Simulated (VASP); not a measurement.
Sn3PbS4: relaxation of cell and atoms with PBE

The system is Sn3PbS4.

```
Sn Pb S
1.0
    -1.22198    0.01429    4.01251
    -6.15594    4.02300    0.02038
    -6.22894   -4.13272   -0.03149
Sn Pb S
3 1 4
Direct
  0.06181 0.01511 0.50069
  0.39493 0.99493 0.99819
  0.04995 0.49537 0.01010
  0.40026 0.51262 0.50646
  0.92687 0.71745 0.22582
  0.60305 0.78340 0.78167
  0.61127 0.27887 0.26490
  0.94944 0.21334 0.72327
```

```json
{"Program": "VASP 6.6.1", "Task": "relaxation of cell and atoms", "Functional": "PBE", "Potentials or basis": "VASP PAW PBE potentials, release 64 (Sn_d, Pb_d, S)", "Cutoff": "600 eV", "k mesh": "4 × 2 × 2", "Occupations": "gaussian, width 0.1 eV", "Spin": "no spin polarisation", "Dipole correction": "no", "Further INCAR settings": "ALGO = Normal; EDIFF = 1e-07; IBRION = 2; EDIFFG = -0.025; NSW = 80; ISIF = 3"}
```

* Relaxed volume: 26.07 Å³/atom
* Relaxed cell: a = 4.188 Å, b = 7.498 Å, c = 7.499 Å, α = 67.19°, β = 76.60°, γ = 76.62°
* Space group after relaxing (to 0.1 Å): Cm (No. 8)
* Energy gained by relaxing: 13.6 meV/atom
* Ionic steps: 14
* Pressure after relaxing: 0.0 GPa
* Largest force after relaxing: 0.019 eV/Å
* Band gap on the k mesh: 0.65 eV (least direct gap 0.96 eV)

Forces on the atoms (eV/Å):
```
Sn  -0.003 -0.004 -0.005
Sn   0.012  0.001 -0.002
Sn  -0.003 -0.002  0.010
Pb   0.013  0.003 -0.006
S   -0.009 -0.004 -0.006
S   -0.012  0.000  0.002
S   -0.004 -0.005 -0.006
S    0.006  0.012  0.013
```

The path:
```
step  energy change (eV)  largest force (eV/Å)  pressure (GPa)  volume (Å³)
   1              0.0000                0.4697            1.28       202.68
   2             -0.0532                0.3260           -0.60       208.67
   3             -0.0532                0.3261           -0.60       208.67
   4             -0.0832                0.2056           -0.31       207.84
   5             -0.0966                0.1736            0.10       206.80
   6             -0.1017                0.0945            0.02       207.20
   7             -0.1043                0.1072           -0.08       207.74
   8             -0.1066                0.0548            0.15       207.37
   9             -0.1066                0.0555            0.16       207.35
  10             -0.1078                0.0355           -0.05       208.39
  11             -0.1078                0.0360           -0.05       208.41
  12             -0.1083                0.0341            0.01       208.30
  13             -0.1084                0.0336            0.04       208.25
  14             -0.1087                0.0189            0.00       208.55
```

Final structure:
```
Sn Pb S
1.0
    -1.20017   -0.00073    4.01281
    -6.24528    4.14913   -0.05640
    -6.24654   -4.14960   -0.05518
Sn Pb S
3 1 4
Cartesian
  -3.2924 -2.0431 0.1974
  -12.9014 -0.0027 1.4851
  -3.2825 2.0515 0.1871
  -6.7671 -0.0013 1.5500
  -7.0234 2.1150 3.7095
  -10.4296 0.0002 2.3499
  -4.1755 -0.0021 2.4108
  -7.0318 -2.1224 3.7042
```

Levels at points of the mesh, in eV from the valence-band top:
```csv
k point,band 37,band 38,band 39,band 40,band 41,band 42,band 43,band 44
"(0.00, 0.00, 0.00)",-1.70,-0.99,-0.68,-0.49,1.66,1.71,2.59,2.72
"(0.50, 0.00, 0.00)",-1.65,-1.53,-0.67,-0.21,1.53,1.61,2.01,2.51
"(0.00, 0.50, 0.00)",-1.29,-1.08,-0.70,-0.50,2.00,2.13,2.76,2.95
"(0.50, 0.50, 0.00)",-1.80,-1.47,-1.28,-1.26,1.77,1.80,3.03,3.10
"(0.00, 0.00, 0.50)",-1.29,-1.09,-0.70,-0.50,2.00,2.14,2.75,2.94
"(0.50, 0.00, 0.50)",-1.80,-1.46,-1.28,-1.26,1.78,1.79,3.04,3.09
"(0.00, 0.50, 0.50)",-1.71,-0.68,-0.34,-0.31,0.65,1.27,1.48,2.29
"(0.50, 0.50, 0.50)",-1.82,-1.74,-0.77,0.00,1.52,1.67,2.12,2.75
```

Wall time 13 min on 1 thread of Intel(R) Xeon(R) 6975P-C (Granite Rapids), on a shared host, peak memory 0.43 GiB.

Caveat: the k points lie up to 0.46 Å⁻¹ apart in the final cell; spin-orbit coupling is left out, which moves the levels of the heavy elements. A k mesh can miss the band edges.
